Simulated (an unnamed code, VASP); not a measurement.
## W2C3 in VASP and in the unnamed code

The input INCAR:

```
PREC     = Accurate       # precision mode
ENCUT    = 600            # plane-wave cutoff, eV
EDIFF    = 1E-6           # SCF threshold, eV
ISMEAR   = 0              # smearing method
SIGMA    = 0.2            # smearing width, eV
LREAL    = F              # projectors in reciprocal space
LASPH    = T              # aspherical terms in the spheres
NELM     = 100            # most SCF steps
ALGO     = Normal         # electronic algorithm
ISIF     = 3              # what is computed and relaxed
LWAVE    = F              # write WAVECAR
LCHARG   = F              # write CHGCAR
GGA      = PE             # functional
IBRION   = 2              # ionic algorithm
NSW      = 36             # ionic steps
EDIFFG   = -0.08          # ionic threshold
```

Contents of KPOINTS:

```
Automatic mesh
0
Gamma
  4 4 4
```

Contents of POSCAR:

```
W2C3
1.0
    4.1956179100      0.0000000000      0.0000000000
    0.0000000000      4.1956179100      0.0000000000
    0.0000000000      0.0000000000      4.1956179100
W C
2 3
Direct
    0.0000000000      0.0000000000      0.0000000000
    0.5000000000      0.5000000000      0.5000000000
    0.0000000000      0.5000000000      0.5000000000
    0.5000000000      0.0000000000      0.5000000000
    0.5000000000      0.5000000000      0.0000000000
```

Input for the unnamed code:

```yaml
crystal:
  lattice:
    - [4.19561791, 0.0, 0.0]
    - [0.0, 4.19561791, 0.0]
    - [0.0, 0.0, 4.19561791]
  atoms:
    - { symbol: W, position: [0.0, 0.0, 0.0] }
    - { symbol: W, position: [0.5, 0.5, 0.5] }
    - { symbol: C, position: [0.0, 0.5, 0.5] }
    - { symbol: C, position: [0.5, 0.0, 0.5] }
    - { symbol: C, position: [0.5, 0.5, 0.0] }
basis:
  ecutwfc: 420
kpoints:
  mp_grid: { grid: [4, 4, 4] }
hamiltonian:
  xc: pbe
scf:
  occupations: { method: gaussian, width: 0.2 }
  lower_state_search: "off"
output:
  forces: true
  stress: true
  eigenvalues: true
relax:
  adjacent_minimum: "off"
  f_tol: 0.08
  max_steps: 16
  cell: { stress_tol: 0.8 }
```

Alike in both runs: task relaxation of cell and atoms; functional PBE; k mesh 4 × 4 × 4; occupations gaussian, width 0.2 eV; no spin polarisation.

```csv
,VASP,unnamed code
version,VASP 6.6.1,unnamed code
potentials or method,"VASP PAW PBE potentials, release 64 (W_sv, C), cutoff 600 eV","scalar-relativistic, plane waves, PAW"
valence electrons in the cell,40,40
```

|  | VASP | unnamed code | unnamed code less VASP |
| --- | --- | --- | --- |
| gap on the k mesh at the Fermi level, each at its own relaxed structure (eV) | none | none | - |
| relaxed volume (Å³/atom) | 12.53 | 12.52 | -0.019 |
| relaxed cell length with the largest relative difference (Å) | 3.972 | 3.970 | -0.0020 |

A gap of «none» marks a metal or a gap that the smearing closes.

The k mesh is coarse, so the values compare programs but aren't converged. Neither program's run includes spin-orbit coupling. Noted on VASP's run: the volume moved by over 15 %.

Run times:

- unnamed code: 15 s of wall time on 1 thread of an Intel Xeon Platinum 8259CL (Skylake/Cascade Lake), started by `dft run input.yaml --threads 1 --pin off --max-ram 2560MiB --backend cpu --events-out ev --progress --plain --runs-dir out`.

Each time is that of a single run on a host shared with other jobs, which can slow it. The unnamed code's time covers its whole relaxation, of 5 steps. The unnamed code was a development build. These times show the scale of the cost.
